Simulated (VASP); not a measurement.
# CsZnH3 (Pm-3m) in VASP: single point with PBE

Aim: the single point of CsZnH3 with PBE.

All numbers are computed with VASP 6.6.1; they aren't measurements. Logs are shortened: lines on timing, memory, paths and dates and some standing lists are left out, and cuts for length are marked.

### 1 The cell of the first run

Symmetry: Pm-3m, No. 221, cubic system. Conventional cell: a = 4.116 Å, b = 4.116 Å, c = 4.116 Å, α = 90.00°, β = 90.00°, γ = 90.00°. Within 3.8 Å of Cs (site symmetry m-3m) lie 12 H at 2.91 Å and 8 Zn at 3.56 Å. Zn (site symmetry m-3m) has 6 H at 2.06 Å within 2.7 Å. Within 2.7 Å of H (site symmetry 4/mmm) lie 2 Zn at 2.06 Å.

### 2 Single point, PBE

Input file INCAR:

```
SYSTEM = CsZnH3
PREC = Accurate ; ENCUT = 500
EDIFF = 1E-6 ; ISMEAR = 0
SIGMA = 0.1 ; LREAL = .FALSE.
LASPH = .TRUE. ; NELM = 120
ALGO = Normal ; ISIF = 2
LWAVE = .FALSE. ; LCHARG = .FALSE.
GGA = PE ; NBANDS = 20
GGA_COMPAT = .FALSE.
```

Input file KPOINTS:

```
Automatic mesh
0
G
  4 4 4
  0 0 0
```

Input file POSCAR:

```
CsZnH3
1.0
    4.1158148928      0.0000000000      0.0000000000
    0.0000000000      4.1158148928      0.0000000000
    0.0000000000      0.0000000000      4.1158148928
Cs Zn H
1 1 3
Direct
    0.5000000000      0.5000000000      0.5000000000
    0.0000000000      0.0000000000      0.0000000000
    0.5000000000      0.0000000000      0.0000000000
    0.0000000000      0.5000000000      0.0000000000
    0.0000000000      0.0000000000      0.5000000000
```

Potentials or basis: VASP PAW PBE potentials, release 64 (Cs_sv, Zn, H).

Command:

```bash
$ cat potpaw_PBE.64/Cs_sv/POTCAR potpaw_PBE.64/Zn/POTCAR potpaw_PBE.64/H/POTCAR > POTCAR
$ mpirun -np 1 vasp_std > vasp.out
```

OUTCAR:

```text
SYSTEM = CsZnH3
   PREC = Accurate
   ENCUT = 500
   EDIFF = 1E-6
   ISMEAR = 0
   LREAL = .FALSE.
   LASPH = .TRUE.
   NELM = 120
   ISIF = 2
   GGA = PE

 ion  position               nearest neighbor table
   1  0.500  0.500  0.500-
   2  0.000  0.000  0.000-
   3  0.500  0.000  0.000-
   4  0.000  0.500  0.000-
   5  0.000  0.000  0.500-

  LATTYP: Found a simple cubic cell.
 ALAT       =     4.1158148928

  Lattice vectors:

 A1 = (   4.1158148928,   0.0000000000,   0.0000000000)
 A2 = (   0.0000000000,   4.1158148928,   0.0000000000)
 A3 = (   0.0000000000,   0.0000000000,   4.1158148928)

Analysis of symmetry for initial positions (statically):
=====================================================================
 Subroutine PRICEL returns:
 Original cell was already a primitive cell.

 Routine SETGRP: Setting up the symmetry group for a
 simple cubic supercell.

 Subroutine GETGRP returns: Found 48 space group operations
 (whereof 48 operations were pure point group operations)
 out of a pool of 48 trial point group operations.

The static configuration has the point symmetry O_h .

Analysis of symmetry for dynamics (positions and initial velocities):
=====================================================================
 Subroutine PRICEL returns:
 Original cell was already a primitive cell.

 Routine SETGRP: Setting up the symmetry group for a
 simple cubic supercell.

 Subroutine GETGRP returns: Found 48 space group operations
 (whereof 48 operations were pure point group operations)
 out of a pool of 48 trial point group operations.

The dynamic configuration has the point symmetry O_h .

 Subroutine INISYM returns: Found 48 space group operations
 (whereof 48 operations are pure point group operations),
 and found     1 'primitive' translations

----------------------------------------------------------------------------------------

                                     Primitive cell

  volume of cell :      69.7216

  direct lattice vectors                    reciprocal lattice vectors
     4.115814893  0.000000000  0.000000000     0.242965251  0.000000000  0.000000000
     0.000000000  4.115814893  0.000000000     0.000000000  0.242965251  0.000000000
     0.000000000  0.000000000  4.115814893     0.000000000  0.000000000  0.242965251

  length of vectors
     4.115814893  4.115814893  4.115814893     0.242965251  0.242965251  0.242965251

  position of ions in fractional coordinates (direct lattice)
[... 70 lines left out ...]
   EDIFF  = 0.1E-05   stopping-criterion for ELM
   LREAL  =      F    real-space projection
   EDIFFG = 0.1E-04   stopping-criterion for IOM
   NSW    =      0    number of steps for IOM
   IBRION =     -1    ionic relax: 0-MD 1-quasi-New 2-CG
   NFREE  =      0    steps in history (QN), initial steepest desc. (CG)
   ISIF   =      2    stress and relaxation
   ISYM   =      2    0-nonsym 1-usesym 2-fastsym
   POTIM  = 0.5000    time-step for ionic-motion
   TEBEG  =    0.0;   TEEND  =   0.0 temperature during run
   PSTRESS=    0.0 pullay stress
   NELECT =      24.0000    total number of electrons
   NUPDOWN=      -1.0000    fix difference up-down
   EMIN   =  10.00;   EMAX   =-10.00  energy-range for DOS
   EFERMI =   0.00;   METHOD = LEGACY
   ISMEAR =     0;   SIGMA  =   0.10  broadening in eV -4-tet -1-fermi 0-gaus
   EFERMI_NEDOS =   21; number of points for ismear=-14 and -15
   IALGO  =     38    algorithm
   IMIX   =      4    mixing-type and parameters
     AMIX     =   0.40;   BMIX     =  1.00
     AMIX_MAG =   1.60;   BMIX_MAG =  1.00
  volume/ion in A,a.u.               =      13.94        94.10
  Fermi-wavevector in a.u.,A,eV,Ry     =   1.147333  2.168145 17.910336  1.316373
  Thomas-Fermi vector in A             =   2.284013
   LORBIT       =      0    0 simple, 1 ext, 2 COOP (PROOUT), +10 PAW based schemes
   GGA     = PE    functional components
   LHFCALC =     F    Hartree Fock is set to
   AEXX    =    0.0000 exact exchange contribution
   IVDW    =     0    specifies the selected vdW correction
   LEPSILON=     F    determine dielectric tensor
   LRPA    =     F    only Hartree local field effects (RPA)
 non-spin polarized calculation
 Gauss-broadening in eV      SIGMA  =   0.10
  energy-cutoff  :      500.00
  volume of cell :       69.72
 maximum number of plane-waves:      1800
   NGX = 15   NGY = 15   NGZ = 15

 number of electron      23.9999959 magnetization

 Free energy of the ion-electron system (eV)
  ---------------------------------------------------
  ext. energy  EPLUGINS =         0.00000000
  ---------------------------------------------------
  free energy    TOTEN  =       -11.76667846 eV

  energy without entropy =      -11.76426809  energy(sigma->0) =      -11.76547327

 E-fermi :   1.1983     XC(G=0):  -9.4676

 val. band max:        1.1678126584   @ k =   0.5000   0.0000   0.0000
 cond. band min:       1.7567595937   @ k =   0.5000   0.5000   0.2500
 fundamental gap:      0.5889469353
 Fermi energy:         1.1982697588

 k-point     1 :       0.0000    0.0000    0.0000
  band No.  band energies     occupation
      1     -19.4937      2.00000
      2      -6.0601      2.00000
      3      -6.0601      2.00000
      4      -6.0601      2.00000
      5      -5.5049      2.00000
      6      -5.5049      2.00000
[... 219 lines left out ...]
     19      10.9022      0.00000
     20      12.1735      0.00000

------------------------ aborting loop because EDIFF is reached ----------------------------------------

  FORCE on cell =-STRESS in cart. coord.  units (eV):
  Direction    XX          YY          ZZ          XY          YZ          ZX
  --------------------------------------------------------------------------------------
  -------------------------------------------------------------------------------------
  Total        0.0797226      0.0797226      0.0797226      0.0000000     -0.0000000     -0.0000000
  in kB        1.8319954      1.8319954      1.8319954      0.0000000     -0.0000000     -0.0000000
  external PRESSURE =       1.8319954 kB  Pullay stress =       0.0000000 kB

 VOLUME and BASIS-vectors are now :
 -----------------------------------------------------------------------------
  energy-cutoff  :      500.00
  volume of cell :       69.72
      direct lattice vectors                 reciprocal lattice vectors
     4.115814893  0.000000000  0.000000000     0.242965251  0.000000000  0.000000000
     0.000000000  4.115814893  0.000000000     0.000000000  0.242965251  0.000000000
     0.000000000  0.000000000  4.115814893     0.000000000  0.000000000  0.242965251

 POSITION                                       TOTAL-FORCE (eV/Angst)
 -----------------------------------------------------------------------------------
      2.05791      2.05791      2.05791         0.000000      0.000000      0.000000
      0.00000      0.00000      0.00000         0.000000      0.000000      0.000000
      2.05791      0.00000      0.00000         0.000000      0.000000      0.000000
      0.00000      2.05791      0.00000         0.000000      0.000000      0.000000
      0.00000      0.00000      2.05791         0.000000      0.000000      0.000000
 -----------------------------------------------------------------------------------
    total drift:                                0.000000     -0.000000     -0.000000

  FREE ENERGIE OF THE ION-ELECTRON SYSTEM (eV)
  ---------------------------------------------------
  free  energy   TOTEN  =       -11.7666784552 eV

  energy  without entropy=      -11.7642680932  energy(sigma->0) =      -11.76547327
```

OSZICAR:

```text
N       E                     dE             d eps       ncg     rms          rms(c)
DAV:   1     0.141883119741E+03    0.14188E+03   -0.10830E+04   400   0.122E+03
DAV:   2     0.122109874718E+01   -0.14066E+03   -0.13419E+03   412   0.264E+02
DAV:   3    -0.125756874771E+02   -0.13797E+02   -0.13713E+02   496   0.825E+01
DAV:   4    -0.128132651944E+02   -0.23758E+00   -0.23737E+00   472   0.105E+01
DAV:   5    -0.128144676688E+02   -0.12025E-02   -0.12024E-02   476   0.801E-01    0.530E+00
DAV:   6    -0.119167179364E+02    0.89775E+00   -0.14413E+00   472   0.274E+01    0.354E+00
DAV:   7    -0.117632035920E+02    0.15351E+00   -0.75555E-01   440   0.705E+00    0.799E-01
DAV:   8    -0.117643943078E+02   -0.11907E-02   -0.51387E-02   500   0.134E+00    0.379E-01
DAV:   9    -0.117665382386E+02   -0.21439E-02   -0.34892E-03   472   0.449E-01    0.558E-02
DAV:  10    -0.117667001583E+02   -0.16192E-03   -0.39291E-04   496   0.127E-01    0.308E-02
DAV:  11    -0.117666796804E+02    0.20478E-04   -0.12705E-04   520   0.110E-01    0.123E-02
DAV:  12    -0.117666783399E+02    0.13405E-05   -0.22677E-05   532   0.496E-02    0.416E-03
DAV:  13    -0.117666784552E+02   -0.11524E-06   -0.45380E-06   508   0.130E-02
   1 F= -.11766678E+02 E0= -.11765473E+02  d E =-.241036E-02
```

stdout:

```text
POSCAR found type information on POSCAR CsZnH
 POSCAR found :  3 types and       5 ions
 scaLAPACK will be used
 LDA part: xc-table for (Slater+PW92), standard interpolation
 POSCAR, INCAR and KPOINTS ok, starting setup
 FFT: planning ... GRIDC
 FFT: planning ... GRID_SOFT
 FFT: planning ... GRID
 WAVECAR not read
 entering main loop
```

It took 34 s on 1 thread of Intel Xeon 8481C, shared host; peak memory 0.17 GiB.

Results:

```
Free energy            : -11.7667 eV
Pressure               : 0.2 GPa
Band gap on the k mesh : zero (bands 12 and 13 overlap by 1.42 eV)
```

Caveat: the k points lie up to 0.38 Å⁻¹ apart, too coarse for converged energies and pressures of a metal; spin-orbit coupling is left out, which moves the levels of the heavy elements.

The gap in the log of VASP goes by the Fermi energy; the results here count the filled bands.